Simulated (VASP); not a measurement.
## Zr: single point with PBE

The system is Zr.

```
Zr
1.0
    -1.79644    1.79644    1.76956
     1.79644   -1.79644    1.76956
     1.79644    1.79644   -1.76956
Zr
1
Direct
  0.00000 0.00000 0.00000
```

This cell differs from its parent crystal: z stretched by -1 % at fixed volume.

```yaml
Program: VASP 6.6.1
Task: single point
Functional: PBE
Potentials_or_basis: VASP PAW PBE potentials, release 64 (Zr_sv)
Cutoff: 520 eV
k_mesh: 16 × 16 × 16
Occupations: fermi-dirac, width 0.05 eV
Spin: no spin polarisation
Dipole_correction: no
Further_INCAR_settings: ALGO = Normal; EDIFF = 1e-06; NBANDS = 12
```

```yaml
Pressure: 0.0 GPa
Band_gap_on_the_k_mesh: zero (bands 6 and 7 overlap by 1.86 eV)
```

Stress tensor (GPa, compression positive):
```
 0.15  0.00  0.00
 0.00  0.15  0.00
 0.00  0.00 -0.19
```

Levels at points of the mesh, in eV from the Fermi level:
```
           k point  band 2  band 3  band 4  band 5  band 6  band 7  band 8  band 9  band 10  band 11
(0.00, 0.00, 0.00)  -25.94  -25.94  -25.94   -5.39    1.04    1.19    1.19    3.55     3.76    12.38
(0.50, 0.00, 0.00)  -26.96  -26.26  -25.95   -2.83   -0.74    1.71    3.71    4.39     6.46    10.06
(0.50, 0.50, 0.00)  -26.96  -26.25  -25.94   -2.82   -0.58    1.61    3.53    4.28     6.43    10.12
(0.50, 0.50, 0.50)  -26.65  -26.65  -26.62   -2.62   -2.59    5.74    5.74    5.79     7.44     7.44
```

It took 62 s on 1 thread of Intel Xeon 8259CL, on a shared host, peak memory 0.21 GiB.
